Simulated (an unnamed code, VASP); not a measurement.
**Sb: VASP beside the unnamed code**

```
Sb
1.0
     4.06850    0.00000    0.00000
    -2.03425    3.52342    0.00000
     0.00000    0.00000   27.10000
Sb
2
Cartesian
  0.0000 2.3489 7.0000
  2.0343 1.1745 8.6500
```

Alike in both runs: functional PBE; dispersion D3(BJ); k mesh 12 × 12 × 1; occupations gaussian, width 0.03 eV; no spin polarisation.

The unnamed code relaxed the structure, and its values are those at the end. VASP's run is a single point on that final structure, the one shown.

|  | VASP | unnamed code |
| --- | --- | --- |
| version | VASP 6.6.1 | unnamed code |
| potentials or method | VASP PAW PBE potentials, release 64 (Sb_d_GW) | scalar-relativistic, plane waves, PAW |
| plane-wave cutoff (eV) | 400 | 420 |
| valence electrons in the cell | 30 | 30 |

The unnamed code gave:

```
gap on the k mesh at the Fermi level (eV) : 1.18
least direct gap on the mesh (eV)         : 1.67
```

Problem. Which values does VASP return?

Solution. gap on the k mesh at the Fermi level (eV): 1.18; least direct gap on the mesh (eV): 1.66.

The unnamed code's warnings: slab cell height set, structure snapped to symmetry.

Neither program's run includes spin-orbit coupling.

Time and hardware:

|  | VASP | unnamed code |
| --- | --- | --- |
| wall time | not given | 3.9 s |
| run on | 1 core | 4 threads |
| processor | Intel Xeon Platinum 8259CL (Skylake/Cascade Lake) | AMD EPYC 9R45 (Zen 5) |
| launch command | `mpirun -np 1 vasp_std > vasp.out` | `dft run input.yaml --threads 4 --pin off --max-ram 10240MiB --backend cpu --events-out ev --progress --plain --runs-dir out` |

Each time is that of a single run on a shared host, so it is rough. The unnamed code's time covers its whole relaxation, of 4 steps. The unnamed code was a development build.
